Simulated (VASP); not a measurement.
# NaTa3O3 (Pm-3m) in VASP: further runs

NaTa3O3 is run at these levels: PBE; tasks: single point.

Everything below comes from runs of VASP 6.6.1. Logs are shortened: lines on timing, memory, paths and dates and some standing lists are left out, and cuts for length are marked.

### Step 1. The cell of the first run

Symmetry: Pm-3m, No. 221, cubic system. The conventional cell has a = 4.367 Å, b = 4.367 Å, c = 4.367 Å, α = 90.00°, β = 90.00°, γ = 90.00°. Within 2.9 Å of Na (site symmetry m-3m) lie 6 O at 2.18 Å. Ta (site symmetry 4/mmm) has 4 O at 2.18 Å within 2.9 Å. Within 2.9 Å of O (site symmetry 4/mmm) lie 2 Na at 2.18 Å and 4 Ta at 2.18 Å.

The cell was generated, and may not be a known phase.

### Step 2. Single point, PBE

File INCAR:

```
ALGO = Normal
EDIFF = 1E-6
ENCUT = 600
GGA = PE
GGA_COMPAT = False
ISIF = 2
ISMEAR = 0
LASPH = True
LCHARG = False
LREAL = False
LWAVE = False
NBANDS = 38
NELM = 120
PREC = Accurate
SIGMA = 0.1
```

File KPOINTS:

```
k-points
0
Gamma
  4 4 4
```

File POSCAR:

```
NaTa3O3
1.0
    4.3673825056      0.0000000000      0.0000000000
    0.0000000000      4.3673825056      0.0000000000
    0.0000000000      0.0000000000      4.3673825056
Na Ta O
1 3 3
Direct
    0.5000000000      0.5000000000      0.5000000000
    0.0000000000      0.5000000000      0.0000000000
    0.0000000000      0.0000000000      0.5000000000
    0.5000000000      0.0000000000      0.0000000000
    0.5000000000      0.0000000000      0.5000000000
    0.5000000000      0.5000000000      0.0000000000
    0.0000000000      0.5000000000      0.5000000000
```

Potentials or basis: VASP PAW PBE potentials, release 64 (Na_pv, Ta_pv, O).

On the command line:

```
$ cat potpaw_PBE.64/Na_pv/POTCAR potpaw_PBE.64/Ta_pv/POTCAR potpaw_PBE.64/O/POTCAR > POTCAR
$ mpirun -np 1 vasp_std > vasp.out
```

OUTCAR:

```text
EDIFF = 1E-6
   ENCUT = 600
   GGA = PE
   ISIF = 2
   ISMEAR = 0
   LASPH = True
   LREAL = False
   NELM = 120
   PREC = Accurate

 ion  position               nearest neighbor table
   1  0.500  0.500  0.500-   5 2.18   6 2.18   7 2.18   6 2.18   5 2.18   7 2.18   2 3.09   4 3.09
                             2 3.09   3 3.09   4 3.09   3 3.09   4 3.09   2 3.09   3 3.09   4 3.09
   2  0.000  0.500  0.000-   6 2.18   7 2.18   7 2.18   6 2.18   3 3.09   1 3.09   3 3.09   4 3.09
                             3 3.09   4 3.09   3 3.09   1 3.09   4 3.09   1 3.09   1 3.09   4 3.09
   3  0.000  0.000  0.500-   5 2.18   7 2.18   7 2.18   5 2.18   2 3.09   2 3.09   4 3.09   1 3.09
                             2 3.09   4 3.09   2 3.09   1 3.09   4 3.09   1 3.09   4 3.09   1 3.09
   4  0.500  0.000  0.000-   5 2.18   6 2.18   5 2.18   6 2.18   2 3.09   1 3.09   3 3.09   3 3.09
                             1 3.09   2 3.09   1 3.09   1 3.09   2 3.09   3 3.09   3 3.09   2 3.09
   5  0.500  0.000  0.500-   1 2.18   3 2.18   4 2.18   4 2.18   1 2.18   3 2.18
   6  0.500  0.500  0.000-   1 2.18   2 2.18   4 2.18   1 2.18   4 2.18   2 2.18
   7  0.000  0.500  0.500-   1 2.18   2 2.18   3 2.18   2 2.18   3 2.18   1 2.18

  LATTYP: Found a simple cubic cell.
 ALAT       =     4.3673825056

  Lattice vectors:

 A1 = (   4.3673825056,   0.0000000000,   0.0000000000)
 A2 = (   0.0000000000,   4.3673825056,   0.0000000000)
 A3 = (   0.0000000000,   0.0000000000,   4.3673825056)

Analysis of symmetry for initial positions (statically):
=====================================================================
 Subroutine PRICEL returns:
 Original cell was already a primitive cell.

 Routine SETGRP: Setting up the symmetry group for a
 simple cubic supercell.

 Subroutine GETGRP returns: Found 48 space group operations
 (whereof 48 operations were pure point group operations)
 out of a pool of 48 trial point group operations.

The static configuration has the point symmetry O_h .

Analysis of symmetry for dynamics (positions and initial velocities):
=====================================================================
 Subroutine PRICEL returns:
 Original cell was already a primitive cell.

 Routine SETGRP: Setting up the symmetry group for a
 simple cubic supercell.

 Subroutine GETGRP returns: Found 48 space group operations
 (whereof 48 operations were pure point group operations)
 out of a pool of 48 trial point group operations.

The dynamic configuration has the point symmetry O_h .

 Subroutine INISYM returns: Found 48 space group operations
 (whereof 48 operations are pure point group operations),
 and found     1 'primitive' translations

----------------------------------------------------------------------------------------

                                     Primitive cell

  volume of cell :      83.3036

  direct lattice vectors                    reciprocal lattice vectors
     4.367382506  0.000000000  0.000000000     0.228970098  0.000000000  0.000000000
     0.000000000  4.367382506  0.000000000     0.000000000  0.228970098  0.000000000
     0.000000000  0.000000000  4.367382506     0.000000000  0.000000000  0.228970098

  length of vectors
     4.367382506  4.367382506  4.367382506     0.228970098  0.228970098  0.228970098

  position of ions in fractional coordinates (direct lattice)
     0.500000000  0.500000000  0.500000000
     0.000000000  0.500000000  0.000000000
     0.000000000  0.000000000  0.500000000
     0.500000000  0.000000000  0.000000000
     0.500000000  0.000000000  0.500000000
     0.500000000  0.500000000  0.000000000
     0.000000000  0.500000000  0.500000000

  ion indices of the primitive-cell ions
   primitive index   ion index
                 1           1
                 2           2
                 3           3
                 4           4
                 5           5
                 6           6
                 7           7

----------------------------------------------------------------------------------------

 KPOINTS: k-points

Automatic generation of k-mesh.
 Grid dimensions read from file:
 generate k-points for:    4    4    4

 Generating k-lattice:

  Cartesian coordinates                     Fractional coordinates (reciprocal lattice)
     0.057242524  0.000000000  0.000000000     0.250000000  0.000000000  0.000000000
     0.000000000  0.057242524  0.000000000     0.000000000  0.250000000  0.000000000
     0.000000000  0.000000000  0.057242524     0.000000000  0.000000000  0.250000000

  Length of vectors
     0.057242524  0.057242524  0.057242524

  Shift w.r.t. Gamma in fractional coordinates (k-lattice)
     0.000000000  0.000000000  0.000000000

 Subroutine IBZKPT returns following result:
 ===========================================

 Found     10 irreducible k-points:

 Following reciprocal coordinates:
            Coordinates               Weight
  0.000000  0.000000  0.000000      1.000000
  0.250000  0.000000  0.000000      6.000000
  0.500000  0.000000  0.000000      3.000000
  0.250000  0.250000  0.000000     12.000000
  0.500000  0.250000  0.000000     12.000000
  0.500000  0.500000  0.000000      3.000000
  0.250000  0.250000  0.250000      8.000000
  0.500000  0.250000  0.250000     12.000000
  0.500000  0.500000  0.250000      6.000000
  0.500000  0.500000  0.500000      1.000000
   k-points           NKPTS =     10   k-points in BZ     NKDIM =     10   number of bands    NBANDS=     38
   number of dos      NEDOS =    301   number of ions     NIONS =      7
   total plane-waves  NPLWV =  46656
   dimension x,y,z NGX =    36 NGY =   36 NGZ =   36
   dimension x,y,z NGXF=    72 NGYF=   72 NGZF=   72
   ions per type =               1   3   3
   NGX,Y,Z   is equivalent  to a cutoff of  13.70, 13.70, 13.70 a.u.
   NGXF,Y,Z  is equivalent  to a cutoff of  27.41, 27.41, 27.41 a.u.
 SYSTEM =  unknown system
   PREC   = accura    normal or accurate (medium, high low for compatibility)
   ISTART =      0    job   : 0-new  1-cont  2-samecut
   ICHARG =      2    charge: 1-file 2-atom 10-const
   ISPIN  =      1    spin polarized calculation?
   LNONCOLLINEAR =      F non collinear calculations
   LSORBIT =      F    spin-orbit coupling
   LASPH  =      T    aspherical Exc in radial PAW
   ENCUT  =  600.0 eV  44.10 Ry    6.64 a.u.   8.72  8.72  8.72*2*pi/ulx,y,z
   NELM   =    120;   NELMIN=  2; NELMDL= -5     # of ELM steps
   EDIFF  = 0.1E-05   stopping-criterion for ELM
   LREAL  =      F    real-space projection
   EDIFFG = 0.1E-04   stopping-criterion for IOM
   NSW    =      0    number of steps for IOM
   IBRION =     -1    ionic relax: 0-MD 1-quasi-New 2-CG
   NFREE  =      0    steps in history (QN), initial steepest desc. (CG)
   ISIF   =      2    stress and relaxation
   ISYM   =      2    0-nonsym 1-usesym 2-fastsym
   POTIM  = 0.5000    time-step for ionic-motion
   TEBEG  =    0.0;   TEEND  =   0.0 temperature during run
   PSTRESS=    0.0 pullay stress
   NELECT =      58.0000    total number of electrons
   NUPDOWN=      -1.0000    fix difference up-down
   EMIN   =  10.00;   EMAX   =-10.00  energy-range for DOS
   EFERMI =   0.00;   METHOD = LEGACY
   ISMEAR =     0;   SIGMA  =   0.10  broadening in eV -4-tet -1-fermi 0-gaus
   EFERMI_NEDOS =   21; number of points for ismear=-14 and -15
   IALGO  =     38    algorithm
   IMIX   =      4    mixing-type and parameters
     AMIX     =   0.40;   BMIX     =  1.00
     AMIX_MAG =   1.60;   BMIX_MAG =  1.00
  volume/ion in A,a.u.               =      11.90        80.31
  Fermi-wavevector in a.u.,A,eV,Ry     =   1.450985  2.741964 28.645129  2.105358
  Thomas-Fermi vector in A             =   2.568534
   LORBIT       =      0    0 simple, 1 ext, 2 COOP (PROOUT), +10 PAW based schemes
   GGA     = PE    functional components
   LHFCALC =     F    Hartree Fock is set to
   AEXX    =    0.0000 exact exchange contribution
   IVDW    =     0    specifies the selected vdW correction
   LEPSILON=     F    determine dielectric tensor
   LRPA    =     F    only Hartree local field effects (RPA)
 non-spin polarized calculation
 Gauss-broadening in eV      SIGMA  =   0.10
  energy-cutoff  :      600.00
  volume of cell :       83.30
 maximum number of plane-waves:      2809
 NGX is ok and might be reduce to    36

 number of electron      58.0000000 magnetization

 Free energy of the ion-electron system (eV)
  ---------------------------------------------------
  ext. energy  EPLUGINS =         0.00000000
  ---------------------------------------------------
  free energy    TOTEN  =       -61.67241095 eV

  energy without entropy =      -61.64359020  energy(sigma->0) =      -61.65800057

 E-fermi :   7.4439     XC(G=0): -12.3901

 val. band max:        7.4204023389   @ k =   0.2500   0.2500   0.0000
 cond. band min:       7.4720002228   @ k =   0.0000   0.0000   0.0000
 fundamental gap:      0.0515978839
 Fermi energy:         7.4439345394

 k-point     1 :       0.0000    0.0000    0.0000
  band No.  band energies     occupation
      1     -28.5760      2.00000
      2     -28.5760      2.00000
      3     -28.5760      2.00000
      4     -28.4132      2.00000
      5     -28.4132      2.00000
      6     -28.4132      2.00000
[... 30 lines left out ...]
     37      10.4779      0.00000
     38      11.7765      0.00000

 k-point     2 :       0.2500    0.0000    0.0000
  band No.  band energies     occupation
      1     -28.5616      2.00000
      2     -28.5456      2.00000
      3     -28.5456      2.00000
      4     -28.4359      2.00000
      5     -28.4264      2.00000
      6     -28.4264      2.00000
[... 30 lines left out ...]
     37      10.0046      0.00000
     38      10.2301      0.00000
[... 285 lines left out ...]
     37      11.5200      0.00000
     38      11.5200      0.00000

 k-point    10 :       0.5000    0.5000    0.5000
  band No.  band energies     occupation
      1     -28.7813      2.00000
      2     -28.7813      2.00000
      3     -28.7813      2.00000
      4     -28.2275      2.00000
      5     -28.2050      2.00000
      6     -28.2050      2.00000
[... 30 lines left out ...]
     37      11.8258      0.00000
     38      11.8323      0.00000

------------------------ aborting loop because EDIFF is reached ----------------------------------------

  FORCE on cell =-STRESS in cart. coord.  units (eV):
  Direction    XX          YY          ZZ          XY          YZ          ZX
  --------------------------------------------------------------------------------------
  -------------------------------------------------------------------------------------
  Total        0.0260567      0.0260567      0.0260567      0.0000000      0.0000000     -0.0000000
  in kB        0.5011484      0.5011484      0.5011484      0.0000000      0.0000000     -0.0000000
  external PRESSURE =       0.5011484 kB  Pullay stress =       0.0000000 kB

 VOLUME and BASIS-vectors are now :
 -----------------------------------------------------------------------------
  energy-cutoff  :      600.00
  volume of cell :       83.30
      direct lattice vectors                 reciprocal lattice vectors
     4.367382506  0.000000000  0.000000000     0.228970098  0.000000000  0.000000000
     0.000000000  4.367382506  0.000000000     0.000000000  0.228970098  0.000000000
     0.000000000  0.000000000  4.367382506     0.000000000  0.000000000  0.228970098

 POSITION                                       TOTAL-FORCE (eV/Angst)
 -----------------------------------------------------------------------------------
      2.18369      2.18369      2.18369         0.000000      0.000000      0.000000
      0.00000      2.18369      0.00000         0.000000      0.000000      0.000000
      0.00000      0.00000      2.18369         0.000000      0.000000      0.000000
      2.18369      0.00000      0.00000         0.000000      0.000000      0.000000
      2.18369      0.00000      2.18369         0.000000      0.000000      0.000000
      2.18369      2.18369      0.00000         0.000000      0.000000      0.000000
      0.00000      2.18369      2.18369         0.000000      0.000000      0.000000
 -----------------------------------------------------------------------------------
    total drift:                                0.000000      0.000000      0.000000

  FREE ENERGIE OF THE ION-ELECTRON SYSTEM (eV)
  ---------------------------------------------------
  free  energy   TOTEN  =       -61.6724109511 eV

  energy  without entropy=      -61.6435901976  energy(sigma->0) =      -61.65800057
```

It took 62 s on 1 thread of Intel Xeon 8481C, shared host; peak memory 0.21 GiB.

Results:

```yaml
Free_energy: -61.6724 eV
Pressure: 0.1 GPa
Band_gap_on_the_k_mesh: zero (bands 29 and 30 overlap by 1.65 eV)
```

Caveat: spin-orbit coupling is left out, which moves the levels of the heavy elements.

[end of part 1 of 2]

The gap in the log of VASP goes by the Fermi energy; the results here count the filled bands.